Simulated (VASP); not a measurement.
A run of VASP 6.6.1 is set up as follows.

The input INCAR:

```
PREC = Accurate
ENCUT = 600
EDIFF = 1E-6
ISMEAR = 0
SIGMA = 0.15
LREAL = F
LASPH = T
NELM = 120
ALGO = Normal
ISIF = 2
LWAVE = F
LCHARG = T
GGA = PE
LELF = T
LVHAR = T
NBANDS = 31
GGA_COMPAT = F
```

File KPOINTS:

```
regular mesh
0
Gamma
  2 2 2
```

POSCAR

```
Mg3CdSe4
1.0
    5.5996652511      0.0000000000      0.0000000000
    0.0000000000      5.5996652511      0.0000000000
    0.0000000000      0.0000000000      5.5996652511
Mg Cd Se
3 1 4
Direct
    0.0000000000      0.0000000000      0.5000000000
    0.0000000000      0.5000000000      0.0000000000
    0.5000000000      0.0000000000      0.0000000000
    0.5000000000      0.5000000000      0.5000000000
    0.0000000000      0.0000000000      0.0000000000
    0.5000000000      0.5000000000      0.0000000000
    0.5000000000      0.0000000000      0.5000000000
    0.0000000000      0.5000000000      0.5000000000
```

Potentials or basis: VASP PAW PBE potentials, release 64 (Mg, Cd, Se).

Launch:

```console
$ cat potpaw_PBE.64/Mg/POTCAR potpaw_PBE.64/Cd/POTCAR potpaw_PBE.64/Se/POTCAR > POTCAR
$ mpirun -np 1 vasp_std > vasp.out
```

(1) Estimate the pressure.

(2) Predict the band gap on the k mesh.

## Answers

(1) -0.1 GPa.

(2) zero (bands 21 and 22 overlap by 0.13 eV).

Caveat: the k points lie up to 0.56 Å⁻¹ apart; semilocal functionals underestimate gaps, and a narrow one can read as zero.

The PBE single point behind this (8 atoms in its input) took 39 s (wall time) on one MPI rank of Intel Xeon (Emerald Rapids). The host was shared with other jobs.
